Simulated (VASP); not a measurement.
# Si in VASP: relaxation of the atoms with PBE

Aim: the relaxation of the atoms of Si with PBE.

Program: VASP 6.6.1. These are calculated values, not measurements. Logs are shortened: lines on timing, memory, paths and dates and some standing lists are left out, and cuts for length are marked.

## (1) The cell of the first run

The cell holds a slab with vacuum, 15 atoms: a = 7.681 Å, b = 5.431 Å, c = 23.760 Å, α = 90.00°, β = 90.00°, γ = 90.00°.

## (2) Relaxation of the atoms, PBE (atoms taken out)

INCAR

```
SYSTEM = Si
PREC = Accurate
ENCUT = 520
EDIFF = 1E-6
ISMEAR = 0
SIGMA = 0.1
LREAL = Auto
LASPH = .TRUE.
NELM = 100
ALGO = Normal
ISIF = 2
LWAVE = .FALSE.
LCHARG = .FALSE.
LDIPOL = .TRUE.
IDIPOL = 3
DIPOL = 0.5 0.5 0.492
GGA = PE
IBRION = 2
NSW = 60
EDIFFG = -0.04
KPAR = 2
```

KPOINTS

```
regular mesh
0
G
  4 5 1
  0 0 0
```

POSCAR

```
Si
1.0
    7.6805090000      0.0000000000      0.0000000000
    0.0000000000      5.4309400000      0.0000000000
    0.0000000000      0.0000000000     23.7603818893
Si
15
Selective dynamics
Direct
    0.2500000000      0.0000000000      0.3787817907  F F F
    0.7500000000      0.0000000000      0.3787817907  F F F
    0.0000000000      0.2500000000      0.3787817907  F F F
    0.5000000000      0.2500000000      0.3787817907  F F F
    0.0000000000      0.5000000000      0.4595939302  F F F
    0.5000000000      0.5000000000      0.4595939302  F F F
    0.2500000000      0.7500000000      0.4595939302  F F F
    0.7500000000      0.7500000000      0.4595939302  F F F
    0.2500000000      0.0000000000      0.5404060698  T T T
    0.7500000000      0.0000000000      0.5404060698  T T T
    0.0000000000      0.2500000000      0.5404060698  T T T
    0.5000000000      0.2500000000      0.5404060698  T T T
    0.5000000000      0.5000000000      0.6212182093  T T T
    0.2500000000      0.7500000000      0.6212182093  T T T
    0.7500000000      0.7500000000      0.6212182093  T T T
```

Potentials or basis: VASP PAW PBE potentials, release 64 (Si).

The run is started by

```sh
cat potpaw_PBE.64/Si/POTCAR > POTCAR
mpirun -np 2 vasp_std > vasp.out
```

OUTCAR:

```text
SYSTEM = Si
   PREC = Accurate
   ENCUT = 520
   EDIFF = 1E-6
   ISMEAR = 0
   LREAL = Auto
   LASPH = .TRUE.
   NELM = 100
   ISIF = 2
   GGA = PE
   IBRION = 2
   NSW = 60
   EDIFFG = -0.04

 ion  position               nearest neighbor table
   1  0.250  0.000  0.379-   3 2.35   4 2.35   7 2.35
   2  0.750  0.000  0.379-   3 2.35   4 2.35   8 2.35
   3  0.000  0.250  0.379-   1 2.35   2 2.35   5 2.35
   4  0.500  0.250  0.379-   1 2.35   2 2.35   6 2.35
   5  0.000  0.500  0.460-   7 2.35   8 2.35   3 2.35  11 2.35
   6  0.500  0.500  0.460-   7 2.35   8 2.35   4 2.35  12 2.35
   7  0.250  0.750  0.460-   5 2.35   6 2.35   1 2.35   9 2.35
   8  0.750  0.750  0.460-   5 2.35   6 2.35   2 2.35  10 2.35
   9  0.250  0.000  0.540-  11 2.35  12 2.35  14 2.35   7 2.35
  10  0.750  0.000  0.540-  11 2.35  12 2.35  15 2.35   8 2.35
  11  0.000  0.250  0.540-   9 2.35  10 2.35   5 2.35
  12  0.500  0.250  0.540-   9 2.35  10 2.35  13 2.35   6 2.35
  13  0.500  0.500  0.621-  14 2.35  15 2.35  12 2.35
  14  0.250  0.750  0.621-  13 2.35   9 2.35
  15  0.750  0.750  0.621-  13 2.35  10 2.35

  LATTYP: Found a simple orthorhombic cell.
 ALAT       =     5.4309400000
 B/A-ratio  =     1.4142135616
 C/A-ratio  =     4.3750035702

  Lattice vectors:

 A1 = (   0.0000000000,  -5.4309400000,   0.0000000000)
 A2 = (   7.6805090000,   0.0000000000,   0.0000000000)
 A3 = (   0.0000000000,   0.0000000000,  23.7603818893)

Analysis of symmetry for initial positions (statically):
=====================================================================
 Subroutine PRICEL returns:
 Original cell was already a primitive cell.

 Routine SETGRP: Setting up the symmetry group for a
 simple orthorhombic supercell.

 Subroutine GETGRP returns: Found  2 space group operations
 (whereof  2 operations were pure point group operations)
 out of a pool of  8 trial point group operations.

The static configuration has the point symmetry C_1h.

Analysis of symmetry for dynamics (positions and initial velocities):
=====================================================================
 Subroutine PRICEL returns:
 Original cell was already a primitive cell.

 Routine SETGRP: Setting up the symmetry group for a
 simple orthorhombic supercell.

 Subroutine GETGRP returns: Found  2 space group operations
 (whereof  2 operations were pure point group operations)
 out of a pool of  8 trial point group operations.

The dynamic configuration has the point symmetry C_1h.

Analysis of constrained symmetry for selective dynamics:
=====================================================================
 Subroutine PRICEL returns:
 Original cell was already a primitive cell.

 Routine SETGRP: Setting up the symmetry group for a
 simple orthorhombic supercell.

 Subroutine GETGRP returns: Found  2 space group operations
 (whereof  2 operations were pure point group operations)
 out of a pool of  8 trial point group operations.

The constrained configuration has the point symmetry C_1h.

 Subroutine INISYM returns: Found  2 space group operations
 (whereof  2 operations are pure point group operations),
 and found     1 'primitive' translations

----------------------------------------------------------------------------------------

                                     Primitive cell

  volume of cell :     991.1022

  direct lattice vectors                    reciprocal lattice vectors
     7.680509000  0.000000000  0.000000000     0.130199704  0.000000000  0.000000000
     0.000000000  5.430940000  0.000000000     0.000000000  0.184130187  0.000000000
     0.000000000  0.000000000 23.760381889     0.000000000  0.000000000  0.042086866

  length of vectors
     7.680509000  5.430940000 23.760381889     0.130199704  0.184130187  0.042086866

  position of ions in fractional coordinates (direct lattice)
     0.250000000  0.000000000  0.378781791
     0.750000000  0.000000000  0.378781791
[... 59 lines left out ...]
            Coordinates               Weight
  0.000000  0.000000  0.000000      1.000000
  0.250000  0.000000  0.000000      2.000000
  0.500000  0.000000  0.000000      1.000000
  0.000000  0.200000  0.000000      2.000000
  0.250000  0.200000  0.000000      4.000000
  0.500000  0.200000  0.000000      2.000000
  0.000000  0.400000  0.000000      2.000000
  0.250000  0.400000  0.000000      4.000000
  0.500000  0.400000  0.000000      2.000000
   k-points           NKPTS =      9   k-points in BZ     NKDIM =      9   number of bands    NBANDS=     38
   number of dos      NEDOS =    301   number of ions     NIONS =     15
   total plane-waves  NPLWV = 432000
   dimension x,y,z NGX =    60 NGY =   40 NGZ =  180
   dimension x,y,z NGXF=   120 NGYF=   80 NGZF=  360
   ions per type =              15
   NGX,Y,Z   is equivalent  to a cutoff of  12.99, 12.24, 12.59 a.u.
   NGXF,Y,Z  is equivalent  to a cutoff of  25.97, 24.49, 25.19 a.u.
 SYSTEM =  Si
   PREC   = accura    normal or accurate (medium, high low for compatibility)
   ISTART =      0    job   : 0-new  1-cont  2-samecut
   ICHARG =      2    charge: 1-file 2-atom 10-const
   ISPIN  =      1    spin polarized calculation?
   LNONCOLLINEAR =      F non collinear calculations
   LSORBIT =      F    spin-orbit coupling
   LASPH  =      T    aspherical Exc in radial PAW
   ENCUT  =  520.0 eV  38.22 Ry    6.18 a.u.  14.28 10.10 44.18*2*pi/ulx,y,z
   NELM   =    100;   NELMIN=  2; NELMDL= -5     # of ELM steps
   EDIFF  = 0.1E-05   stopping-criterion for ELM
   LREAL  =      T    real-space projection
   EDIFFG = -.4E-01   stopping-criterion for IOM
   NSW    =     60    number of steps for IOM
   IBRION =      2    ionic relax: 0-MD 1-quasi-New 2-CG
   NFREE  =      1    steps in history (QN), initial steepest desc. (CG)
   ISIF   =      2    stress and relaxation
   ISYM   =      2    0-nonsym 1-usesym 2-fastsym
   POTIM  = 0.5000    time-step for ionic-motion
   TEBEG  =    0.0;   TEEND  =   0.0 temperature during run
   PSTRESS=    0.0 pullay stress
   NELECT =      60.0000    total number of electrons
   NUPDOWN=      -1.0000    fix difference up-down
   EMIN   =  10.00;   EMAX   =-10.00  energy-range for DOS
   EFERMI =   0.00;   METHOD = LEGACY
   ISMEAR =     0;   SIGMA  =   0.10  broadening in eV -4-tet -1-fermi 0-gaus
   EFERMI_NEDOS =   21; number of points for ismear=-14 and -15
   IALGO  =     38    algorithm
   IMIX   =      4    mixing-type and parameters
     AMIX     =   0.40;   BMIX     =  1.00
     AMIX_MAG =   1.60;   BMIX_MAG =  1.00
  volume/ion in A,a.u.               =      66.07       445.89
  Fermi-wavevector in a.u.,A,eV,Ry     =   0.642815  1.214744  5.622073  0.413211
  Thomas-Fermi vector in A             =   1.709609
   LORBIT       =      0    0 simple, 1 ext, 2 COOP (PROOUT), +10 PAW based schemes
   GGA     = PE    functional components
   LHFCALC =     F    Hartree Fock is set to
   AEXX    =    0.0000 exact exchange contribution
   IVDW    =     0    specifies the selected vdW correction
   LEPSILON=     F    determine dielectric tensor
   LRPA    =     F    only Hartree local field effects (RPA)
 conjugate gradient relaxation of ions
 non-spin polarized calculation
 Gauss-broadening in eV      SIGMA  =   0.10
  energy-cutoff  :      520.00
  volume of cell :      991.10
 maximum number of plane-waves:     26722
 NGX is ok and might be reduce to    60

--------------------------------------- Ionic step        1  -------------------------------------------

 number of electron      59.9999999 magnetization

 Free energy of the ion-electron system (eV)
  ---------------------------------------------------
  ext. energy  EPLUGINS =         0.00000000
  ---------------------------------------------------
  free energy    TOTEN  =       -71.23353288 eV

  energy without entropy =      -71.19199913  energy(sigma->0) =      -71.21276600

------------------------ aborting loop because EDIFF is reached ----------------------------------------

  FORCE on cell =-STRESS in cart. coord.  units (eV):
  Direction    XX          YY          ZZ          XY          YZ          ZX
  --------------------------------------------------------------------------------------
  -------------------------------------------------------------------------------------
  Total       -2.7009445     -2.0205394     -0.4244092      0.0000000     -0.3539026      0.0000000
  in kB       -4.3662421     -3.2663256     -0.6860835      0.0000000     -0.5721053      0.0000000
  external PRESSURE =      -2.7728837 kB  Pullay stress =       0.0000000 kB
[... 128 lines left out ...]
  FREE ENERGIE OF THE ION-ELECTRON SYSTEM (eV)
  ---------------------------------------------------
  free  energy   TOTEN  =       -71.3392630226 eV

  energy  without entropy=      -71.2913843942  energy(sigma->0) =      -71.31532371

 vacuum level on the upper side and lower side of the slab       (xc-potential included)        -0.001        -0.008

 dipolmoment           0.000000      0.000000      0.046325 electrons x Angstroem

[... ionic steps 4 to 23 ...]

--------------------------------------- Ionic step       24  -------------------------------------------

 number of electron      59.9999999 magnetization

------------------------ aborting loop because EDIFF is reached ----------------------------------------
[... 93 lines left out ...]
--------------------------------------- Ionic step       26  -------------------------------------------

 number of electron      59.9999999 magnetization

 dipolmoment           0.000000      0.000000     -0.053710 electrons x Angstroem

 Free energy of the ion-electron system (eV)
  ---------------------------------------------------
  ext. energy  EPLUGINS =         0.00000000
  ---------------------------------------------------
  free energy    TOTEN  =       -72.61616609 eV

  energy without entropy =      -72.56603072  energy(sigma->0) =      -72.59109840

 E-fermi :  -1.4510     XC(G=0):  -3.5425

 val. band max:       -1.4642691555   @ k =   0.0000   0.4000   0.0000
 cond. band min:      -1.4019937249   @ k =   0.2500   0.2000   0.0000
 fundamental gap:      0.0622754306
 Fermi energy:        -1.4510210440

 k-point     1 :       0.0000    0.0000    0.0000
  band No.  band energies     occupation
      1     -13.1116      2.00000
      2     -11.7216      2.00000
      3     -11.0372      2.00000
      4     -10.9832      2.00000
      5      -9.9156      2.00000
      6      -9.6277      2.00000
[... 358 lines left out ...]
     37       1.2080      0.00000
     38       1.4301      0.00000

------------------------ aborting loop because EDIFF is reached ----------------------------------------

 vacuum level on the upper side and lower side of the slab       (xc-potential included)        -0.150         0.096

  FORCE on cell =-STRESS in cart. coord.  units (eV):
  Direction    XX          YY          ZZ          XY          YZ          ZX
  --------------------------------------------------------------------------------------
  -------------------------------------------------------------------------------------
  Total       -6.1509593     -4.8964082     -1.1955111      0.0000000     -0.1366380      0.0000000
  in kB       -9.9434023     -7.9153437     -1.9326168      0.0000000     -0.2208837      0.0000000
  external PRESSURE =      -6.5971209 kB  Pullay stress =       0.0000000 kB
[... 30 lines left out ...]
  FREE ENERGIE OF THE ION-ELECTRON SYSTEM (eV)
  ---------------------------------------------------
  free  energy   TOTEN  =       -72.6161660927 eV

  energy  without entropy=      -72.5660307165  energy(sigma->0) =      -72.59109840

 reached required accuracy - stopping structural energy minimisation

 vacuum level on the upper side and lower side of the slab         3.047         3.297
```

Run time: 71 min. Hardware: 2 MPI ranks of Intel Xeon 6975P-C (Granite Rapids), shared host; peak memory 1 GiB.

What came out:

| Quantity | Value |
| --- | --- |
| Free energy | -72.6162 eV |
| Energy gained by relaxing | 92.2 meV/atom |
| Ionic steps | 26 |
| Band gap on the k mesh | zero (bands 30 and 31 overlap by 0.48 eV) |

Step by step:
```
step  energy change (eV)  largest force on free atoms (eV/Å)  pressure (GPa)
   1              0.0000                              0.4223           -0.28
   2             -0.0413                              0.3911           -0.31
   3             -0.1057                              0.6405           -0.40
   4             -0.1358                              0.6458           -0.43
   5             -0.2270                              0.6728           -0.52
   6             -0.4077                              0.7112           -0.72
   7             -0.6916                              0.7439           -1.18
   8             -0.4126                              1.0839           -1.80
   9             -0.7516                              0.8924           -1.41
  10             -0.8951                              0.8095           -1.48
  11             -0.9525                              0.6410           -1.50
  12             -1.0730                              0.5409           -1.38
  13             -1.2163                              1.0058           -0.99
  14             -1.3103                              0.6627           -0.87
  15             -1.3467                              0.3580           -0.70
  16             -1.3652                              0.1646           -0.69
  17             -1.3673                              0.2164           -0.69
  18             -1.3729                              0.1077           -0.68
  19             -1.3751                              0.1517           -0.67
  20             -1.3780                              0.0790           -0.66
  21             -1.3780                              0.0828           -0.66
  22             -1.3798                              0.0492           -0.67
  23             -1.3802                              0.0733           -0.68
  24             -1.3815                              0.0448           -0.67
  25             -1.3818                              0.0446           -0.67
  26             -1.3826                              0.0277           -0.66
```

Final structure:
```xyz
15
Lattice="7.6805 0.0000 0.0000 0.0000 5.4309 0.0000 0.0000 0.0000 23.7604" Properties=species:S:1:pos:R:3 pbc="T T T"
Si    1.9201    0.0000    9.0000
Si    5.7604    0.0000    9.0000
Si    0.0000    1.3577    9.0000
Si    3.8403    1.3577    9.0000
Si    0.0000    2.7155   10.9201
Si    3.8403    2.7155   10.9201
Si    1.9201    4.0732   10.9201
Si    5.7604    4.0732   10.9201
Si    1.7871    5.4237   12.8908
Si    5.8934    5.4237   12.8908
Si    0.0000    1.6944   13.0290
Si    3.8403    1.1763   12.8279
Si    3.8403    3.1301   14.0958
Si    1.4546    3.5019   14.2806
Si    6.2259    3.5019   14.2806
```

Caveat: the cell differs from its parent crystal (atoms taken out).

The gap in the log of VASP goes by the Fermi energy; the results here count the filled bands.